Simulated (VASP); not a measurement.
Set up this calculation in VASP 6.6.1, as the native input.

| Item | Value |
| --- | --- |
| Task | electric field gradients |
| Functional | LDA |
| Potentials or basis | VASP PAW LDA potentials, release 64 (Pb_d) |
| Cutoff | 520 eV |
| k mesh | 8 × 8 × 8 |
| Occupations | fermi-dirac, width 0.05 eV |
| Spin | no spin polarisation |
| Dipole correction | no |
| Further INCAR settings | ALGO = Normal; EDIFF = 1e-08; NBANDS = 21 |

The structure of Pb lies in POSCAR:

```
Pb
1.0
    0.0000000000      3.5421700572      3.4390000555
    3.5421700572      0.0000000000      3.4390000555
    3.5421700572      3.5421700572      0.0000000000
Pb
2
Direct
    0.0000000000      0.0000000000      0.0000000000
    0.2500000000      0.2500000000      0.2500000000
```

This cell differs from its parent crystal: equal xx and yy strain of +3 %.

These files were run (other wordings do the same):

INCAR

```
  PREC = Accurate
  ENCUT = 520
  EDIFF = 1E-8
  ISMEAR = -1
  SIGMA = 0.05
  LREAL = False
  LASPH = True
  NELM = 60
  ALGO = Normal
  ISIF = 2
  LWAVE = False
  LCHARG = False
  GGA = CA
  LEFG = True
  NBANDS = 21
```

KPOINTS

```
regular mesh
0
Gamma
  8 8 8
```

Potentials or basis: VASP PAW LDA potentials, release 64 (Pb_d).

Launch:

```sh
$ cat potpaw_LDA.64/Pb_d/POTCAR > POTCAR
$ mpirun -np 1 vasp_std > vasp.out
```

Results of the run:

```json
{"Pressure": "-2.3 GPa", "Band gap on the k mesh": "zero (bands 14 and 15 overlap by 0.92 eV)", "Largest electric field gradient by atom": "Pb +21.6 V/Å²"}
```

Caveat: the cell differs from its parent crystal (equal xx and yy strain of +3 %); without QUAD_EFG the Cq values of the log hold for a quadrupole moment of 1 mb, not for the nuclei; spin-orbit coupling is left out, which moves the levels of the heavy elements.

Run time: 3.7 min on 1 thread of Intel Xeon 8259CL, on a shared host, peak memory 0.21 GiB.
